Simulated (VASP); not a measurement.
# Au in VASP: a series of runs

Au is run at these levels: LDA; tasks: single point.

Program: VASP 6.6.1. These are calculated values, not measurements. Logs are shortened: lines on timing, memory, paths and dates and some standing lists are left out, and cuts for length are marked.

## 1. The cell of the first run

Symmetry: R-3m, No. 166, trigonal system. The conventional cell has a = 2.708 Å, b = 2.708 Å, c = 7.497 Å, α = 90.00°, β = 90.00°, γ = 120.00°. Au (site symmetry -3m) has 12 Au at 2.71 to 2.95 Å within 3.6 Å.

## 2. Single point, LDA

INCAR reads:

```
SYSTEM = Au
  ALGO = Normal
  EDIFF = 1E-6
  ENCUT = 500
  GGA = CA
  GGA_COMPAT = .FALSE.
  ISIF = 2
  ISMEAR = 0
  LASPH = .TRUE.
  LCHARG = .TRUE.
  LELF = .TRUE.
  LREAL = .FALSE.
  LVHAR = .TRUE.
  LWAVE = .FALSE.
  NBANDS = 30
  NELM = 120
  PREC = Accurate
  SIGMA = 0.1
```

KPOINTS reads:

```
k-points
0
G
  9 9 14
  0 0 0
```

POSCAR reads:

```
Au
1.0
    5.4157504644      0.0000000000      0.0000000000
   -2.7078752322      4.6901774827      0.0000000000
   -1.3539376161      0.7816962471      2.4988815607
Au
4
Direct
    0.0000000000      0.5000000000      0.0000000000
    0.5000000000      0.5000000000      0.0000000000
    0.0000000000      0.0000000000      0.0000000000
    0.5000000000      0.0000000000      0.0000000000
```

Potentials or basis: VASP PAW LDA potentials, release 64 (Au).

On the command line:

```bash
> cat potpaw_LDA.64/Au/POTCAR > POTCAR
> mpirun -np 1 vasp_std > vasp.out
```

OUTCAR:

```text
SYSTEM = Au
   EDIFF = 1E-6
   ENCUT = 500
   GGA = CA
   ISIF = 2
   ISMEAR = 0
   LASPH = .TRUE.
   LREAL = .FALSE.
   NELM = 120
   PREC = Accurate

 ion  position               nearest neighbor table
   1  0.000  0.500  0.000-   3 2.71   4 2.71   3 2.71   4 2.71   2 2.71   2 2.71   2 2.95   2 2.95
                             3 2.95   3 2.95
   2  0.500  0.500  0.000-   3 2.71   4 2.71   4 2.71   3 2.71   1 2.71   1 2.71   1 2.95   1 2.95
                             4 2.95   4 2.95
   3  0.000  0.000  0.000-   1 2.71   2 2.71   1 2.71   2 2.71   4 2.71   4 2.71   4 2.95   4 2.95
                             1 2.95   1 2.95
   4  0.500  0.000  0.000-   1 2.71   2 2.71   2 2.71   1 2.71   3 2.71   3 2.71   3 2.95   3 2.95
                             2 2.95   2 2.95

  LATTYP: Found a base centered monoclinic cell.
 ALAT       =     8.0052966013
 B/A-ratio  =     0.6765209004
 C/A-ratio  =     0.3682117161
 COS(beta)  =    -0.1149324411

  Lattice vectors:

 A1 = (  -1.3539376161,   3.9084812356,  -2.4988815607)
 A2 = (  -4.0618128483,  -0.7816962471,  -2.4988815607)
 A3 = (  -1.3539376161,   0.7816962471,   2.4988815607)

Analysis of symmetry for initial positions (statically):
=====================================================================
 Subroutine PRICEL returns following result:

  LATTYP: Found a trigonal (rhomboedric) cell.
 ALAT       =     2.9476439991
 COS(alpha) =     0.5780342097

  Lattice vectors:

 A1 = (   0.0000000000,  -1.5633924943,   2.4988815607)
 A2 = (   1.3539376161,   0.7816962471,   2.4988815607)
 A3 = (  -1.3539376161,   0.7816962471,   2.4988815607)

   4 primitive cells build up your supercell.

 Routine SETGRP: Setting up the symmetry group for a
 base centered monoclinic supercell.

 Subroutine GETGRP returns: Found  4 space group operations
 (whereof  4 operations were pure point group operations)
 out of a pool of  4 trial point group operations.

The static configuration has the point symmetry C_2h.

Analysis of symmetry for dynamics (positions and initial velocities):
=====================================================================
 Subroutine PRICEL returns following result:

  LATTYP: Found a trigonal (rhomboedric) cell.
 ALAT       =     2.9476439991
 COS(alpha) =     0.5780342097

  Lattice vectors:

 A1 = (   0.0000000000,  -1.5633924943,   2.4988815607)
 A2 = (   1.3539376161,   0.7816962471,   2.4988815607)
 A3 = (  -1.3539376161,   0.7816962471,   2.4988815607)

   4 primitive cells build up your supercell.

 Routine SETGRP: Setting up the symmetry group for a
 base centered monoclinic supercell.

 Subroutine GETGRP returns: Found  4 space group operations
 (whereof  4 operations were pure point group operations)
 out of a pool of  4 trial point group operations.

The dynamic configuration has the point symmetry C_2h.

 Subroutine INISYM returns: Found  4 space group operations
 (whereof  4 operations are pure point group operations),
 and found     4 'primitive' translations

----------------------------------------------------------------------------------------

                                     Primitive cell

  volume of cell :      15.8684

  direct lattice vectors                    reciprocal lattice vectors
     0.000000000 -1.563392494  2.498881561     0.000000000 -0.426423095  0.133393010
     1.353937616  0.781696247  2.498881561     0.369293233  0.213211548  0.133393010
    -1.353937616  0.781696247  2.498881561    -0.369293233  0.213211548  0.133393010

  length of vectors
     2.947643999  2.947643999  2.947643999     0.446800125  0.446800125  0.446800125

  position of ions in fractional coordinates (direct lattice)
     0.000000000  0.000000000  0.000000000

  ion indices of the primitive-cell ions
   primitive index   ion index
                 1           1

----------------------------------------------------------------------------------------

 KPOINTS: k-points

Automatic generation of k-mesh.
 Grid dimensions read from file:
 generate k-points for:    9    9   14

 Generating k-lattice:

  Cartesian coordinates                     Fractional coordinates (reciprocal lattice)
     0.020516291  0.011845086  0.007410723     0.111111111  0.000000000  0.000000000
     0.000000000  0.023690172 -0.007410723     0.000000000  0.111111111  0.000000000
     0.000000000  0.000000000  0.028584216     0.000000000  0.000000000  0.071428571

  Length of vectors
     0.024822229  0.024822229  0.028584216

  Shift w.r.t. Gamma in fractional coordinates (k-lattice)
     0.000000000  0.000000000  0.000000000

 Subroutine IBZKPT returns following result:
 ===========================================

 Found    320 irreducible k-points:

 Following reciprocal coordinates:
            Coordinates               Weight
  0.000000  0.000000  0.000000      1.000000
  0.111111 -0.000000 -0.000000      4.000000
  0.222222 -0.000000 -0.000000      4.000000
  0.333333  0.000000  0.000000      4.000000
  0.444444 -0.000000 -0.000000      4.000000
  0.111111  0.111111 -0.000000      2.000000
[... 16 lines left out ...]
 -0.333333  0.333333 -0.000000      2.000000
  0.444444  0.444444 -0.000000      2.000000
 [... further k-points ...]
   k-points           NKPTS =    320   k-points in BZ     NKDIM =    320   number of bands    NBANDS=     30
   number of dos      NEDOS =    301   number of ions     NIONS =      4
   total plane-waves  NPLWV =  38400
   dimension x,y,z NGX =    40 NGY =   40 NGZ =   24
   dimension x,y,z NGXF=    80 NGYF=   80 NGZF=   48
   ions per type =               4
   NGX,Y,Z   is equivalent  to a cutoff of  12.28, 12.28, 13.54 a.u.
   NGXF,Y,Z  is equivalent  to a cutoff of  24.56, 24.56, 27.07 a.u.
 SYSTEM =  Au
   PREC   = accura    normal or accurate (medium, high low for compatibility)
   ISTART =      0    job   : 0-new  1-cont  2-samecut
   ICHARG =      2    charge: 1-file 2-atom 10-const
   ISPIN  =      1    spin polarized calculation?
   LNONCOLLINEAR =      F non collinear calculations
   LSORBIT =      F    spin-orbit coupling
   LASPH  =      T    aspherical Exc in radial PAW
   ENCUT  =  500.0 eV  36.75 Ry    6.06 a.u.   9.87  9.87  5.37*2*pi/ulx,y,z
   NELM   =    120;   NELMIN=  2; NELMDL= -5     # of ELM steps
   EDIFF  = 0.1E-05   stopping-criterion for ELM
   LREAL  =      F    real-space projection
[... 7 lines left out ...]
   TEBEG  =    0.0;   TEEND  =   0.0 temperature during run
   PSTRESS=    0.0 pullay stress
   NELECT =      44.0000    total number of electrons
   NUPDOWN=      -1.0000    fix difference up-down
   EMIN   =  10.00;   EMAX   =-10.00  energy-range for DOS
   EFERMI =   0.00;   METHOD = LEGACY
   ISMEAR =     0;   SIGMA  =   0.10  broadening in eV -4-tet -1-fermi 0-gaus
   EFERMI_NEDOS =   21; number of points for ismear=-14 and -15
   IALGO  =     38    algorithm
   IMIX   =      4    mixing-type and parameters
     AMIX     =   0.40;   BMIX     =  1.00
     AMIX_MAG =   1.60;   BMIX_MAG =  1.00
  volume/ion in A,a.u.               =      15.87       107.09
  Fermi-wavevector in a.u.,A,eV,Ry     =   1.448865  2.737957 28.561475  2.099209
  Thomas-Fermi vector in A             =   2.566657
   LORBIT       =      0    0 simple, 1 ext, 2 COOP (PROOUT), +10 PAW based schemes
   GGA     = CA    functional components
   LHFCALC =     F    Hartree Fock is set to
   AEXX    =    0.0000 exact exchange contribution
   IVDW    =     0    specifies the selected vdW correction
   LEPSILON=     F    determine dielectric tensor
   LRPA    =     F    only Hartree local field effects (RPA)
 non-spin polarized calculation
 Gauss-broadening in eV      SIGMA  =   0.10
  energy-cutoff  :      500.00
  volume of cell :       63.47
 maximum number of plane-waves:      1627
   NGX = 19   NGY = 19   NGZ = 11

 number of electron      44.0000000 magnetization

 Free energy of the ion-electron system (eV)
  ---------------------------------------------------
  ext. energy  EPLUGINS =         0.00000000
  ---------------------------------------------------
  free energy    TOTEN  =       -17.45183546 eV

  energy without entropy =      -17.44860285  energy(sigma->0) =      -17.45021915

 E-fermi :  10.5709     XC(G=0): -13.3850

 val. band max:       10.5386864167   @ k =   0.2222  -0.3333   0.3571
 cond. band min:      10.5740404308   @ k =   0.1111   0.4444   0.2857
 fundamental gap:      0.0353540141
 Fermi energy:        10.5708789079

 k-point     1 :       0.0000    0.0000    0.0000
  band No.  band energies     occupation
      1      -0.1775      2.00000
      2       2.5032      2.00000
      3       2.5032      2.00000
      4       2.5750      2.00000
      5       3.1275      2.00000
      6       4.6251      2.00000
[... 22 lines left out ...]
     29      22.2504      0.00000
     30      23.8161      0.00000

 k-point     2 :       0.1111   -0.0000   -0.0000
  band No.  band energies     occupation
      1      -0.0512      2.00000
      2       2.5174      2.00000
      3       2.6036      2.00000
      4       2.6721      2.00000
      5       3.1800      2.00000
      6       4.6728      2.00000
[... 22 lines left out ...]
     29      21.9596      0.00000
     30      23.9722      0.00000

 k-point     3 :       0.2222   -0.0000   -0.0000
  band No.  band energies     occupation
      1       0.3171      2.00000
      2       2.5355      2.00000
      3       2.8906      2.00000
      4       2.9538      2.00000
      5       3.3339      2.00000
      6       4.7886      2.00000
[... 22 lines left out ...]
     29      21.3938      0.00000
     30      24.3806      0.00000

 k-point     4 :       0.3333    0.0000    0.0000
  band No.  band energies     occupation
      1       0.8885      2.00000
      2       2.4693      2.00000
      3       3.3029      2.00000
      4       3.3630      2.00000
      5       3.5976      2.00000
      6       4.8116      2.00000
[... 22 lines left out ...]
     29      21.6503      0.00000
     30      24.6050      0.00000

 k-point     5 :       0.4444   -0.0000   -0.0000
  band No.  band energies     occupation
      1       1.5683      2.00000
      2       2.1618      2.00000
      3       3.6502      2.00000
      4       3.6560      2.00000
      5       4.0847      2.00000
      6       4.6019      2.00000
[... 22 lines left out ...]
     29      22.8623      0.00000
     30      23.4374      0.00000
[... 526 lines left out ...]
     29      24.1350      0.00000
     30      24.2617      0.00000

 k-point    22 :      -0.4444    0.3333    0.0000
  band No.  band energies     occupation
      1       1.6409      2.00000
      2       2.9118      2.00000
      3       3.3968      2.00000
      4       3.8100      2.00000
      5       3.9283      2.00000
      6       4.4532      2.00000
[... 22 lines left out ...]
     29      24.4138      0.00000
     30      24.6164      0.00000

 k-point    23 :      -0.3333    0.3333   -0.0000
  band No.  band energies     occupation
      1       1.1463      2.00000
      2       2.8516      2.00000
      3       3.3907      2.00000
      4       3.3907      2.00000
      5       3.6503      2.00000
      6       4.5751      2.00000
[... 22 lines left out ...]
     29      24.1069      0.00000
     30      24.1069      0.00000

 k-point    24 :       0.4444    0.4444   -0.0000
  band No.  band energies     occupation
      1       2.4568      2.00000
      2       2.4568      2.00000
      3       3.8003      2.00000
      4       4.1199      2.00000
      5       4.1199      2.00000
      6       4.4876      2.00000
[... 22 lines left out ...]
     29      23.9247      0.00000
     30      23.9247      0.00000

 [... further k-points ...]

------------------------ aborting loop because EDIFF is reached ----------------------------------------

  FORCE on cell =-STRESS in cart. coord.  units (eV):
  Direction    XX          YY          ZZ          XY          YZ          ZX
  --------------------------------------------------------------------------------------
  -------------------------------------------------------------------------------------
  Total        7.7398560      7.7952128      0.9892446      0.0479404     -0.0895448      0.1550961
  in kB      195.3663980    196.7636913     24.9701227      1.2100915     -2.2602536      3.9148740
  external PRESSURE =     139.0334040 kB  Pullay stress =       0.0000000 kB

 VOLUME and BASIS-vectors are now :
 -----------------------------------------------------------------------------
  energy-cutoff  :      500.00
  volume of cell :       63.47
      direct lattice vectors                 reciprocal lattice vectors
     5.415750464  0.000000000  0.000000000     0.184646617  0.106605774  0.066696505
    -2.707875232  4.690177483  0.000000000     0.000000000  0.213211548 -0.066696505
    -1.353937616  0.781696247  2.498881561     0.000000000  0.000000000  0.400179030

 POSITION                                       TOTAL-FORCE (eV/Angst)
 -----------------------------------------------------------------------------------
     -1.35394      2.34509      0.00000         0.000000     -0.000000      0.000000
      1.35394      2.34509      0.00000        -0.000000      0.000000     -0.000000
      0.00000      0.00000      0.00000         0.000000     -0.000000     -0.000000
      2.70788      0.00000      0.00000        -0.000000      0.000000     -0.000000
 -----------------------------------------------------------------------------------
    total drift:                               -0.000000      0.000000     -0.000000

  FREE ENERGIE OF THE ION-ELECTRON SYSTEM (eV)
  ---------------------------------------------------
  free  energy   TOTEN  =       -17.4518354608 eV

  energy  without entropy=      -17.4486028483  energy(sigma->0) =      -17.45021915
```

Wall time 11 min (1 thread of Oxide Virtual Turin-like, shared host); peak memory 0.45 GiB.

Results:

- Free energy: -17.4518 eV
- Pressure: 13.9 GPa
- Band gap on the k mesh: zero (bands 22 and 23 overlap by 4.91 eV)

Stress tensor (GPa, compression positive):
```
19.54  0.12  0.39
 0.12 19.68 -0.23
 0.39 -0.23  2.50
```

Caveat: the stress differs along the axes, from 2 to 20 GPa; spin-orbit coupling is left out, which moves the levels of the heavy elements.

[end of part 1 of 2]

The gap in the log of VASP goes by the Fermi energy; the results here count the filled bands.